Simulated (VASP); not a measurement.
# Ge (Fd-3m) in VASP: further runs

Runs on Ge. Level: PBE. Tasks: single point, relaxation of the atoms.

Program: VASP 6.6.1. These are calculated values, not measurements. Logs are shortened: lines on timing, memory, paths and dates and some standing lists are left out, and cuts for length are marked.

### Step 1. The cell of the first run

It takes space group Fd-3m (No. 227, cubic). Conventional cell: a = 5.703 Å, b = 5.703 Å, c = 5.703 Å, α = 90.00°, β = 90.00°, γ = 90.00°. Ge (site symmetry -43m) has 4 Ge at 2.47 Å within 3.3 Å.

### Step 2. Single point, PBE (strained cell)

Contents of INCAR:

```
SYSTEM = Ge
ALGO = Normal
EDIFF = 1E-6
ENCUT = 500
GGA = PE
GGA_COMPAT = .FALSE.
ISIF = 2
ISMEAR = 0
LASPH = .TRUE.
LCHARG = .TRUE.
LELF = .TRUE.
LREAL = .FALSE.
LVHAR = .TRUE.
LWAVE = .FALSE.
NBANDS = 21
NELM = 120
PREC = Accurate
SIGMA = 0.1
```

Contents of KPOINTS:

```
k-points
0
G
  10 10 10
  0 0 0
```

Contents of POSCAR:

```
Ge
1.0
    0.0000000000      2.8517023179      2.8517023179
    2.8517023179      0.0000000000      2.8517023179
    2.8517023179      2.8517023179      0.0000000000
Ge
2
Direct
    0.0000000000      0.0000000000      0.0000000000
    0.2500000000      0.2500000000      0.2500000000
```

Potentials or basis: VASP PAW PBE potentials, release 64 (Ge_d).

Launch:

```sh
cat potpaw_PBE.64/Ge_d/POTCAR > POTCAR
mpirun -np 1 vasp_std > vasp.out
```

OUTCAR:

```text
SYSTEM = Ge
   EDIFF = 1E-6
   ENCUT = 500
   GGA = PE
   ISIF = 2
   ISMEAR = 0
   LASPH = .TRUE.
   LREAL = .FALSE.
   NELM = 120
   PREC = Accurate

 ion  position               nearest neighbor table
   1  0.000  0.000  0.000-   2 2.47   2 2.47   2 2.47   2 2.47
   2  0.250  0.250  0.250-   1 2.47   1 2.47   1 2.47   1 2.47

  LATTYP: Found a face centered cubic cell.
 ALAT       =     5.7034046358

  Lattice vectors:

 A1 = (   0.0000000000,   2.8517023179,   2.8517023179)
 A2 = (   2.8517023179,   0.0000000000,   2.8517023179)
 A3 = (   2.8517023179,   2.8517023179,   0.0000000000)

Analysis of symmetry for initial positions (statically):
=====================================================================
 Subroutine PRICEL returns:
 Original cell was already a primitive cell.

 Routine SETGRP: Setting up the symmetry group for a
 face centered cubic supercell.

 Subroutine GETGRP returns: Found 48 space group operations
 (whereof 24 operations were pure point group operations)
 out of a pool of 48 trial point group operations.

The static configuration has the point symmetry T_d .
 The point group associated with its full space group is O_h .

Analysis of symmetry for dynamics (positions and initial velocities):
=====================================================================
 Subroutine PRICEL returns:
 Original cell was already a primitive cell.

 Routine SETGRP: Setting up the symmetry group for a
 face centered cubic supercell.

 Subroutine GETGRP returns: Found 48 space group operations
 (whereof 24 operations were pure point group operations)
 out of a pool of 48 trial point group operations.

The dynamic configuration has the point symmetry T_d .
 The point group associated with its full space group is O_h .

 Subroutine INISYM returns: Found 48 space group operations
 (whereof 24 operations are pure point group operations),
 and found     1 'primitive' translations

----------------------------------------------------------------------------------------

                                     Primitive cell

  volume of cell :      46.3813

  direct lattice vectors                    reciprocal lattice vectors
     0.000000000  2.851702318  2.851702318    -0.175333869  0.175333869  0.175333869
     2.851702318  0.000000000  2.851702318     0.175333869 -0.175333869  0.175333869
     2.851702318  2.851702318  0.000000000     0.175333869  0.175333869 -0.175333869

  length of vectors
     4.032916094  4.032916094  4.032916094     0.303687169  0.303687169  0.303687169

  position of ions in fractional coordinates (direct lattice)
     0.000000000  0.000000000  0.000000000
     0.250000000  0.250000000  0.250000000

  ion indices of the primitive-cell ions
   primitive index   ion index
                 1           1
                 2           2

----------------------------------------------------------------------------------------

 KPOINTS: k-points

Automatic generation of k-mesh.
 Grid dimensions read from file:
 generate k-points for:   10   10   10

 Generating k-lattice:

  Cartesian coordinates                     Fractional coordinates (reciprocal lattice)
    -0.017533387  0.017533387  0.017533387     0.100000000  0.000000000  0.000000000
     0.017533387 -0.017533387  0.017533387     0.000000000  0.100000000  0.000000000
     0.017533387  0.017533387 -0.017533387     0.000000000  0.000000000  0.100000000

  Length of vectors
     0.030368717  0.030368717  0.030368717

  Shift w.r.t. Gamma in fractional coordinates (k-lattice)
     0.000000000  0.000000000  0.000000000

 Subroutine IBZKPT returns following result:
 ===========================================

 Found     47 irreducible k-points:

 Following reciprocal coordinates:
            Coordinates               Weight
  0.000000  0.000000  0.000000      1.000000
  0.100000  0.000000  0.000000      8.000000
  0.200000  0.000000  0.000000      8.000000
  0.300000  0.000000  0.000000      8.000000
  0.400000  0.000000  0.000000      8.000000
  0.500000  0.000000  0.000000      4.000000
[... 16 lines left out ...]
  0.300000  0.300000  0.000000      6.000000
  0.400000  0.300000  0.000000     24.000000
 [... further k-points ...]
   k-points           NKPTS =     47   k-points in BZ     NKDIM =     47   number of bands    NBANDS=     21
   number of dos      NEDOS =    301   number of ions     NIONS =      2
   total plane-waves  NPLWV =  27000
   dimension x,y,z NGX =    30 NGY =   30 NGZ =   30
   dimension x,y,z NGXF=    60 NGYF=   60 NGZF=   60
   ions per type =               2
   NGX,Y,Z   is equivalent  to a cutoff of  12.37, 12.37, 12.37 a.u.
   NGXF,Y,Z  is equivalent  to a cutoff of  24.73, 24.73, 24.73 a.u.
 SYSTEM =  Ge
   PREC   = accura    normal or accurate (medium, high low for compatibility)
   ISTART =      0    job   : 0-new  1-cont  2-samecut
   ICHARG =      2    charge: 1-file 2-atom 10-const
   ISPIN  =      1    spin polarized calculation?
   LNONCOLLINEAR =      F non collinear calculations
   LSORBIT =      F    spin-orbit coupling
   LASPH  =      T    aspherical Exc in radial PAW
   ENCUT  =  500.0 eV  36.75 Ry    6.06 a.u.   7.35  7.35  7.35*2*pi/ulx,y,z
   NELM   =    120;   NELMIN=  2; NELMDL= -5     # of ELM steps
   EDIFF  = 0.1E-05   stopping-criterion for ELM
   LREAL  =      F    real-space projection
   EDIFFG = 0.1E-04   stopping-criterion for IOM
   NSW    =      0    number of steps for IOM
   IBRION =     -1    ionic relax: 0-MD 1-quasi-New 2-CG
   NFREE  =      0    steps in history (QN), initial steepest desc. (CG)
   ISIF   =      2    stress and relaxation
   ISYM   =      2    0-nonsym 1-usesym 2-fastsym
   POTIM  = 0.5000    time-step for ionic-motion
   TEBEG  =    0.0;   TEEND  =   0.0 temperature during run
   PSTRESS=    0.0 pullay stress
   NELECT =      28.0000    total number of electrons
   NUPDOWN=      -1.0000    fix difference up-down
   EMIN   =  10.00;   EMAX   =-10.00  energy-range for DOS
   EFERMI =   0.00;   METHOD = LEGACY
   ISMEAR =     0;   SIGMA  =   0.10  broadening in eV -4-tet -1-fermi 0-gaus
   EFERMI_NEDOS =   21; number of points for ismear=-14 and -15
   IALGO  =     38    algorithm
   IMIX   =      4    mixing-type and parameters
     AMIX     =   0.40;   BMIX     =  1.00
     AMIX_MAG =   1.60;   BMIX_MAG =  1.00
  volume/ion in A,a.u.               =      23.19       156.50
  Fermi-wavevector in a.u.,A,eV,Ry     =   1.383609  2.614642 26.046631  1.914373
  Thomas-Fermi vector in A             =   2.508191
   LORBIT       =      0    0 simple, 1 ext, 2 COOP (PROOUT), +10 PAW based schemes
   GGA     = PE    functional components
   LHFCALC =     F    Hartree Fock is set to
   AEXX    =    0.0000 exact exchange contribution
   IVDW    =     0    specifies the selected vdW correction
   LEPSILON=     F    determine dielectric tensor
   LRPA    =     F    only Hartree local field effects (RPA)
 non-spin polarized calculation
 Gauss-broadening in eV      SIGMA  =   0.10
  energy-cutoff  :      500.00
  volume of cell :       46.38
 maximum number of plane-waves:      1243
 NGX is ok and might be reduce to    30

 number of electron      28.0000002 magnetization

 Free energy of the ion-electron system (eV)
  ---------------------------------------------------
  ext. energy  EPLUGINS =         0.00000000
  ---------------------------------------------------
  free energy    TOTEN  =        -9.02535695 eV

  energy without entropy =       -9.02508700  energy(sigma->0) =       -9.02522197

 E-fermi :   4.7711     XC(G=0):  -9.8106

 val. band max:        4.7606582215   @ k =   0.0000   0.0000   0.0000
 cond. band min:       4.8728503708   @ k =   0.5000   0.0000   0.0000
 fundamental gap:      0.1121921493
 Fermi energy:         4.7711069885

 k-point     1 :       0.0000    0.0000    0.0000
  band No.  band energies     occupation
      1     -20.0218      2.00000
      2     -20.0218      2.00000
      3     -20.0218      2.00000
      4     -19.9875      2.00000
      5     -19.9875      2.00000
      6     -19.7896      2.00000
[... 13 lines left out ...]
     20      14.1792      0.00000
     21      14.1792      0.00000

 k-point     2 :       0.1000    0.0000    0.0000
  band No.  band energies     occupation
      1     -20.0272      2.00000
      2     -20.0272      2.00000
      3     -20.0202      2.00000
      4     -19.9801      2.00000
      5     -19.9801      2.00000
      6     -19.7982      2.00000
[... 13 lines left out ...]
     20      13.4910      0.00000
     21      13.4910      0.00000

 k-point     3 :       0.2000    0.0000    0.0000
  band No.  band energies     occupation
      1     -20.0355      2.00000
      2     -20.0355      2.00000
      3     -20.0161      2.00000
      4     -19.9668      2.00000
      5     -19.9668      2.00000
      6     -19.8096      2.00000
[... 13 lines left out ...]
     20      12.9960      0.00000
     21      12.9960      0.00000

 k-point     4 :       0.3000    0.0000    0.0000
  band No.  band energies     occupation
      1     -20.0413      2.00000
      2     -20.0413      2.00000
      3     -20.0109      2.00000
      4     -19.9558      2.00000
      5     -19.9558      2.00000
      6     -19.8178      2.00000
[... 13 lines left out ...]
     20      13.3549      0.00000
     21      13.3549      0.00000

 k-point     5 :       0.4000    0.0000    0.0000
  band No.  band energies     occupation
      1     -20.0441      2.00000
      2     -20.0441      2.00000
      3     -20.0067      2.00000
      4     -19.9498      2.00000
      5     -19.9498      2.00000
      6     -19.8218      2.00000
[... 13 lines left out ...]
     20      14.5549      0.00000
     21      14.5549      0.00000
[... 382 lines left out ...]
     20      14.0008      0.00000
     21      16.0050      0.00000

 k-point    22 :      -0.2000    0.2000    0.0000
  band No.  band energies     occupation
      1     -20.0494      2.00000
      2     -20.0492      2.00000
      3     -19.9962      2.00000
      4     -19.9570      2.00000
      5     -19.9354      2.00000
      6     -19.8409      2.00000
[... 13 lines left out ...]
     20      14.5131      0.00000
     21      15.0246      0.00000

 k-point    23 :       0.3000    0.3000    0.0000
  band No.  band energies     occupation
      1     -20.0438      2.00000
      2     -20.0438      2.00000
      3     -20.0218      2.00000
      4     -19.9426      2.00000
      5     -19.9035      2.00000
      6     -19.8925      2.00000
[... 13 lines left out ...]
     20      15.6921      0.00000
     21      15.8286      0.00000

 k-point    24 :       0.4000    0.3000    0.0000
  band No.  band energies     occupation
      1     -20.0534      2.00000
      2     -20.0482      2.00000
      3     -20.0063      2.00000
      4     -19.9284      2.00000
      5     -19.9090      2.00000
      6     -19.8874      2.00000
[... 13 lines left out ...]
     20      16.2629      0.00000
     21      16.4128      0.00000

 [... further k-points ...]

------------------------ aborting loop because EDIFF is reached ----------------------------------------

  FORCE on cell =-STRESS in cart. coord.  units (eV):
  Direction    XX          YY          ZZ          XY          YZ          ZX
  --------------------------------------------------------------------------------------
  -------------------------------------------------------------------------------------
  Total        0.5124339      0.5124339      0.5124339      0.0000000      0.0000000      0.0000000
  in kB       17.7013290     17.7013290     17.7013290      0.0000000      0.0000000      0.0000000
  external PRESSURE =      17.7013290 kB  Pullay stress =       0.0000000 kB

 VOLUME and BASIS-vectors are now :
 -----------------------------------------------------------------------------
  energy-cutoff  :      500.00
  volume of cell :       46.38
      direct lattice vectors                 reciprocal lattice vectors
     0.000000000  2.851702318  2.851702318    -0.175333869  0.175333869  0.175333869
     2.851702318  0.000000000  2.851702318     0.175333869 -0.175333869  0.175333869
     2.851702318  2.851702318  0.000000000     0.175333869  0.175333869 -0.175333869

 POSITION                                       TOTAL-FORCE (eV/Angst)
 -----------------------------------------------------------------------------------
      0.00000      0.00000      0.00000        -0.000000      0.000000      0.000000
      1.42585      1.42585      1.42585         0.000000     -0.000000     -0.000000
 -----------------------------------------------------------------------------------
    total drift:                                0.000000     -0.000000      0.000000

  FREE ENERGIE OF THE ION-ELECTRON SYSTEM (eV)
  ---------------------------------------------------
  free  energy   TOTEN  =        -9.0253569458 eV

  energy  without entropy=       -9.0250869990  energy(sigma->0) =       -9.02522197
```

Run time: 45 s. Hardware: 1 thread of Intel Xeon (Emerald Rapids), shared host; peak memory 0.18 GiB.

Results:

| Property | Result |
| --- | --- |
| Free energy | -9.0254 eV |
| Pressure | 1.8 GPa |
| Band gap on the k mesh | zero (filled and empty bands touch) |

Levels at points of the mesh, in eV from the Fermi level:
| k point | band 12 | band 13 | band 14 | band 15 | band 16 | band 17 |
| --- | --- | --- | --- | --- | --- | --- |
| (0.00, 0.00, 0.00) | -0.19 | -0.01 | -0.01 | -0.01 | 2.53 | 2.53 |
| (0.50, 0.00, 0.00) | -7.50 | -1.38 | -1.38 | 0.10 | 3.73 | 3.73 |
| (0.50, 0.50, 0.00) | -8.81 | -3.00 | -3.00 | 0.77 | 0.77 | 9.31 |

Caveat: the cell differs from its parent crystal (strained cell); semilocal functionals underestimate gaps, and a narrow one can read as zero.

### Step 3. Single point, PBE

Contents of INCAR:

```
  PREC = Accurate
  ENCUT = 500
  EDIFF = 1E-6
  ISMEAR = 0
  SIGMA = 0.01
  LREAL = F
  LASPH = T
  NELM = 120
  ALGO = Normal
  ISIF = 2
  LWAVE = F
  LCHARG = T
  GGA = PE
  LELF = T
  LVHAR = T
  NBANDS = 21
  GGA_COMPAT = F
```

Contents of KPOINTS:

```
regular mesh
0
Gamma
  10 10 10
```

POSCAR is that of step 2.

Potentials or basis: VASP PAW PBE potentials, release 64 (Ge_d).

Launch:

```sh
cat potpaw_PBE.64/Ge_d/POTCAR > POTCAR
mpirun -np 1 vasp_std > vasp.out
```

It took 57 s on 1 thread of Intel Xeon (Emerald Rapids), shared host; peak memory 0.18 GiB.

The run converged. Its results:

| Property | Result |
| --- | --- |
| Free energy | -9.0252 eV |
| Pressure | 1.8 GPa |
| Band gap on the k mesh | zero (filled and empty bands touch) |

Levels at points of the mesh, in eV from the Fermi level:
```
           k point  band 11  band 12  band 13  band 14  band 15  band 16  band 17  band 18
(0.00, 0.00, 0.00)   -12.59    -0.19     0.00     0.00     0.00     2.54     2.54     2.54
(0.50, 0.00, 0.00)   -10.56    -7.49    -1.37    -1.37     0.11     3.73     3.73     7.12
(0.50, 0.50, 0.00)    -8.80    -8.80    -2.99    -2.99     0.78     0.78     9.32     9.32
```

Caveat: semilocal functionals underestimate gaps, and a narrow one can read as zero.

### Step 4. Relaxation of the atoms, PBE (strained cell)

Contents of INCAR:

```
PREC = Accurate
ENCUT = 450
EDIFF = 1E-7
ISMEAR = 0
SIGMA = 0.1
LREAL = False
LASPH = True
NELM = 120
ALGO = Normal
ISIF = 2
LWAVE = False
LCHARG = False
GGA = PE
IBRION = 2
NSW = 60
EDIFFG = -0.002
GGA_COMPAT = False
NELMIN = 4
```

Contents of KPOINTS:

```
Automatic mesh
0
Gamma
  10 10 10
```

POSCAR is that of step 3.

Launch:

```sh
cat potpaw_PBE.64/Ge_d/POTCAR > POTCAR
mpirun -np 1 vasp_std > vasp.out
```

Wall time 32 s (1 thread of Intel Xeon (Emerald Rapids), shared host); peak memory 0.16 GiB.

The run converged. Its results:

| Item | Value |
| --- | --- |
| Free energy | -9.0247 eV |
| Pressure after relaxing | 1.6 GPa |
| Band gap on the k mesh | zero (filled and empty bands touch) |

Final structure:
```
Ge
1.0
     0.00000    2.85170    2.85170
     2.85170    0.00000    2.85170
     2.85170    2.85170    0.00000
Ge
2
Cartesian
  0.0000 0.0000 0.0000
  1.4259 1.4259 1.4259
```

Levels at points of the mesh, in eV from the Fermi level:
| k point | band 10 | band 11 | band 12 | band 13 | band 14 | band 15 | band 16 | band 17 | band 18 |
| --- | --- | --- | --- | --- | --- | --- | --- | --- | --- |
| (0.00, 0.00, 0.00) | -24.55 | -12.60 | -0.19 | -0.01 | -0.01 | -0.01 | 2.53 | 2.53 | 2.53 |
| (0.50, 0.00, 0.00) | -24.52 | -10.57 | -7.50 | -1.38 | -1.38 | 0.10 | 3.73 | 3.73 | 7.11 |
| (0.50, 0.50, 0.00) | -24.51 | -8.81 | -8.81 | -3.00 | -3.00 | 0.77 | 0.77 | 9.31 | 9.31 |

Caveat: the cell differs from its parent crystal (strained cell); the relaxation stopped at its first step, so nothing moved; semilocal functionals underestimate gaps, and a narrow one can read as zero.

### Step 5. Summary

| task | cell | cutoff (eV) | smearing | gap on the mesh (eV) | pressure (GPa) |
| --- | --- | --- | --- | --- | --- |
| single point | as given | 500 | gaussian 0.1 eV | none | 1.8 |
| single point | as given | 500 | gaussian 0.01 eV | none | 1.8 |
| relaxation of the atoms | atoms relaxed | 450 | gaussian 0.1 eV | none | 1.6 |

Alike in all rows: level PBE; potentials or basis VASP PAW PBE potentials, release 64 (Ge_d); no spin polarisation; k mesh 10 × 10 × 10.

Caveats: semilocal functionals underestimate gaps, and a narrow one can read as zero; the relaxation stopped at its first step, so nothing moved (at least some runs).

Absolute energies hang on the potentials; compare differences alone.

The gap in the log of VASP goes by the Fermi energy; the results here count the filled bands.